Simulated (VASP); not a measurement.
Input of a VASP 6.6.1 run:

The input INCAR:

```
ALGO     = Normal         # electronic algorithm
EDIFF    = 1E-6           # SCF threshold, eV
ENCUT    = 500            # plane-wave cutoff, eV
GGA      = PE             # functional
GGA_COMPAT= False        
ISIF     = 2              # what is computed and relaxed
ISMEAR   = -1             # smearing method
LASPH    = True           # aspherical terms in the spheres
LCHARG   = False          # write CHGCAR
LREAL    = False          # projectors in reciprocal space
LWAVE    = False          # write WAVECAR
NBANDS   = 16             # bands
NELM     = 120            # most SCF steps
PREC     = Accurate       # precision mode
SIGMA    = 0.02           # smearing width, eV
```

KPOINTS

```
k-points
0
Gamma
  8 8 8
```

Contents of POSCAR:

```
InAs
1.0
    0.0000000000      3.0545904655      3.0069388543
    3.0545904655      0.0000000000      3.0069388543
    3.0545904655      3.0545904655      0.0000000000
In As
1 1
Direct
    0.0000000000      0.0000000000      0.0000000000
    0.2500000000      0.2500000000      0.2500000000
```

Potentials or basis: VASP PAW PBE potentials, release 64 (In_d, As).

Command:

```sh
$ cat potpaw_PBE.64/In_d/POTCAR potpaw_PBE.64/As/POTCAR > POTCAR
$ mpirun -np 1 vasp_std > vasp.out
```

Estimate the pressure.

3.0 GPa.

Estimate the band gap on the k mesh.

0.07 eV.

Stress tensor (GPa, compression positive):
```
2.86 0.00 0.00
0.00 2.86 0.00
0.00 0.00 3.32
```

Caveat: the cell differs from its parent crystal (uniaxial z strain -1.6%); the cell stands under pressure; semilocal functionals underestimate gaps, and a narrow one can read as zero; spin-orbit coupling is left out, which moves the levels of the heavy elements.

Timing: the PBE single point behind this (2 atoms in its input) took 54 s of wall time on one MPI rank of Intel Xeon 8259CL. The host was shared with other jobs.
